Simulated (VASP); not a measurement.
YRe3:

```
CELL_PARAMETERS angstrom
4.11436 0.00000 0.00000
0.00000 4.11436 0.00000
0.00000 0.00000 4.11436
ATOMIC_POSITIONS crystal
Y 0.00000 0.00000 0.00000
Re 0.00000 0.50000 0.50000
Re 0.50000 0.50000 0.00000
Re 0.50000 0.00000 0.50000
```

Base run:

```yaml
Program: VASP 6.6.1
Functional: PBE
Potentials_or_basis: VASP PAW PBE potentials, release 64 (Y_sv, Re)
Cutoff: 520 eV
k_mesh: 8 × 8 × 8
Occupations: gaussian, width 0.05 eV
Spin: no spin polarisation
```

Its results: band gap on the k mesh zero (bands 16 and 17 overlap by 2.04 eV); pressure -0.4 GPa.

Question: After a change of settings the same cell gave: band gap on the k mesh zero (bands 16 and 17 overlap by 2.17 eV); pressure -2.9 GPa. Which change was it?
A. functional from PBE to r2SCAN
B. functional from PBE to PBEsol; further incar settings from ALGO = Normal; EDIFF = 1e-06; NBANDS = 24 to ALGO = Fast; EDIFF = 1e-06; NBANDS = 24
C. cutoff from 520 eV to 600 eV; occupations from gaussian, width 0.05 eV to methfessel-paxton, width 0.001 eV

Answer: A.

Caveats: spin-orbit coupling is left out, which moves the levels of the heavy elements; the PAW data sets were made with another functional, which shifts forces and pressure a little (at least some runs).

Wall time of the runs with 4 atoms in the input: PBE single point (2 runs), 26 to 46 s each; PBEsol single point, 52 s; r2SCAN single point, 70 s. They ran on one MPI rank of Intel Xeon 6975P-C (Granite Rapids) or Intel Xeon 8481C. Launch command: `mpirun -np 1 vasp_std > vasp.out`. This isn't a like-for-like benchmark. The hosts were shared with other jobs.
